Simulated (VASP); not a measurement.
A run of VASP 6.6.1 is set up as follows.

File INCAR:

```
  PREC = Accurate
  ENCUT = 400
  EDIFF = 1E-6
  ISMEAR = 0
  SIGMA = 0.02
  LREAL = False
  LASPH = True
  NELM = 120
  ALGO = Normal
  ISIF = 2
  LWAVE = False
  LCHARG = False
  LDIPOL = True
  IDIPOL = 3
  DIPOL = 0.5 0.5 0.500
  GGA = PE
  IVDW = 12
  NBANDS = 20
  GGA_COMPAT = False
  NELMDL = -8
```

Contents of KPOINTS:

```
regular mesh
0
Gamma
  9 9 1
```

The input POSCAR:

```
MoSe2
1.0
    3.2380000000      0.0000000000      0.0000000000
   -1.6190000000      2.8041902575      0.0000000000
    0.0000000000      0.0000000000     32.6832869434
Se Mo
2 1
Direct
    0.3333333333      0.6666666667      0.4478518402
    0.3333333333      0.6666666667      0.5521253181
    0.0000000000      0.0000000000      0.4999876323
```

Potentials or basis: VASP PAW PBE potentials, release 64 (Se, Mo_sv).

The run is started by

```bash
$ cat potpaw_PBE.64/Se/POTCAR potpaw_PBE.64/Mo_sv/POTCAR > POTCAR
$ mpirun -np 1 vasp_std > vasp.out
```

Question: Predict the dispersion energy per atom.

Answer: -0.355 eV.

Question: Predict the band gap on the k mesh.

Answer: 1.53 eV (least direct gap 1.72 eV).

Question: Predict the largest force.

Answer: 0.172 eV/Å.

Forces in eV/Å, atoms in the order of the input:
```
Se   0.000  0.000  0.172
Se   0.000  0.000 -0.172
Mo   0.000  0.000  0.000
```

Time and hardware: the PBE+D3(BJ) single point behind this (3 atoms in its input) took 59 s (wall time) on one MPI rank of AMD EPYC 9R45 (Zen 5). The host was shared, so the time is rough.
